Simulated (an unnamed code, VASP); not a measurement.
## WCl5: VASP beside the unnamed code

The input INCAR:

```
SYSTEM = WCl5
PREC = Accurate
ENCUT = 520
EDIFF = 1E-6
ISMEAR = 0
SIGMA = 0.05
LREAL = .False.
LASPH = .True.
NELM = 60
ALGO = Normal
ISIF = 2
LWAVE = .False.
LCHARG = .False.
GGA = PE
IVDW = 12
IBRION = 2
NSW = 80
EDIFFG = -0.01
```

File KPOINTS:

```
regular mesh
0
Gamma
  1 1 1
  0 0 0
```

The input POSCAR:

```
WCl5
1.0
   18.0000000000      0.0000000000      0.0000000000
    0.0000000000     18.0000000000      0.0000000000
    0.0000000000      0.0000000000     18.0000000000
W Cl
2 10
Direct
    0.5000951400      0.6063242200      0.5000087500
    0.5000951400      0.3936757800      0.5000087500
    0.5875160300      0.5941140000      0.4102519200
    0.5875160300      0.4058860000      0.4102519200
    0.5665283600      0.6910728900      0.5651684200
    0.4346386900      0.5000000000      0.4358668100
    0.4332948100      0.3089120600      0.4350883100
    0.4332948100      0.6910879400      0.4350883100
    0.4124353600      0.4061670600      0.5895713600
    0.4124353600      0.5938329400      0.5895713600
    0.5656219200      0.5000000000      0.5639556900
    0.5665283600      0.3089271100      0.5651684200
```

Input for the unnamed code:

```yaml
crystal:
  lattice:
    - [18.0, 0.0, 0.0]
    - [0.0, 18.0, 0.0]
    - [0.0, 0.0, 18.0]
  atoms:
    - { symbol: W, position: [0.50009514, 0.60632422, 0.50000875] }
    - { symbol: W, position: [0.50009514, 0.39367578, 0.50000875] }
    - { symbol: Cl, position: [0.58751603, 0.594114, 0.41025192] }
    - { symbol: Cl, position: [0.58751603, 0.405886, 0.41025192] }
    - { symbol: Cl, position: [0.56652836, 0.69107289, 0.56516842] }
    - { symbol: Cl, position: [0.43463869, 0.5, 0.43586681] }
    - { symbol: Cl, position: [0.43329481, 0.30891206, 0.43508831] }
    - { symbol: Cl, position: [0.43329481, 0.69108794, 0.43508831] }
    - { symbol: Cl, position: [0.41243536, 0.40616706, 0.58957136] }
    - { symbol: Cl, position: [0.41243536, 0.59383294, 0.58957136] }
    - { symbol: Cl, position: [0.56562192, 0.5, 0.56395569] }
    - { symbol: Cl, position: [0.56652836, 0.30892711, 0.56516842] }
scf:
  occupations: { method: gaussian, width: 0.05 }
output:
  forces: true
  stress: false
  eigenvalues: true
  write_density: true
  write_potential: true
  elf: true
  volumetric_format: npy
hamiltonian:
  xc: pbe
  dispersion: d3bj
relax:
  f_tol: 0.01
kpoints:
  mp_grid: { grid: [1, 1, 1] }
```

Alike in both runs: task relaxation of the atoms; functional PBE; dispersion D3(BJ); k mesh 1 × 1 × 1; occupations gaussian, width 0.05 eV; no spin polarisation.

|  | VASP | unnamed code |
| --- | --- | --- |
| version | VASP 6.6.1 | unnamed code |
| potentials or method | VASP PAW PBE potentials, release 64 (W_sv, Cl) | scalar-relativistic, plane waves, PAW |
| plane-wave cutoff (eV) | 520 | 420 |
| valence electrons in the cell | 98 | 98 |

The unnamed code gave:

```
gap on the k mesh at the Fermi level, each at its own relaxed structure (eV) : 0.57
```

Q: Which values does VASP return?

A: gap on the k mesh at the Fermi level, each at its own relaxed structure (eV): 0.48.

The unnamed code's warnings: dispersion switch in reach, relaxed geometry near dispersion switch, xc potential rough in thin density.

Neither program's run includes spin-orbit coupling.

How long it took:

- unnamed code: 66 s of wall time on 8 threads of an Intel Xeon Platinum 8259CL (Skylake/Cascade Lake), started by `dft run input.yaml --threads 8 --pin off --max-ram 24576MiB --backend cpu --events-out ev --progress --plain --runs-dir out`.

Each time is that of a single run on a shared host, so it is rough. The unnamed code's time covers its whole relaxation, of 7 steps. The unnamed code was a development build.
